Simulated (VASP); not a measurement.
Wanted: the native input for a VASP 6.6.1 run.

```
Task                   : single point
Functional             : PBE
Dispersion             : D3(BJ)
Potentials or basis    : VASP PAW PBE potentials, release 64 (Ti_sv)
Cutoff                 : 400 eV
k mesh                 : 15 × 15 × 1
Occupations            : methfessel-paxton, width 0.1 eV
Spin                   : no spin polarisation
Dipole correction      : yes
Further INCAR settings : ALGO = Normal; EDIFF = 1e-06; NBANDS = 32; NELMDL = -8
```

The structure of Ti lies in POSCAR:

```
Ti
1.0
    2.8939869520      0.0000000000      0.0000000000
   -1.4469934760      2.5062662187      0.0000000000
    0.0000000000      0.0000000000     30.7653825006
Ti
4
Direct
    0.3333333333      0.6666666667      0.2275284567
    0.6666666667      0.3333333333      0.2978501828
    0.3333333333      0.6666666667      0.3746692893
    0.6666666667      0.3333333333      0.4485740561
```

The input as run:

INCAR

```
PREC = Accurate ; ENCUT = 400
EDIFF = 1E-6 ; ISMEAR = 1
SIGMA = 0.1 ; LREAL = False
LASPH = True ; NELM = 120
ALGO = Normal ; ISIF = 2
LWAVE = False ; LCHARG = True
LDIPOL = True ; IDIPOL = 3
DIPOL = 0.5 0.5 0.337 ; GGA = PE
IVDW = 12 ; LELF = True
LVHAR = True ; LVACPOTAV = True
NBANDS = 32 ; GGA_COMPAT = False
NELMDL = -8
```

KPOINTS

```
regular mesh
0
Gamma
  15 15 1
```

Potentials or basis: VASP PAW PBE potentials, release 64 (Ti_sv).

Launch:

```sh
$ cat potpaw_PBE.64/Ti_sv/POTCAR > POTCAR
$ mpirun -np 1 vasp_std > vasp.out
```

Results of the run:

```
Largest force              : 0.514 eV/Å
Band gap on the k mesh     : zero (bands 24 and 25 overlap by 1.04 eV)
Dispersion energy per atom : -0.466 eV
```

It took 6.8 min on 1 thread of Intel Xeon 8481C, on a shared host, peak memory 0.33 GiB.
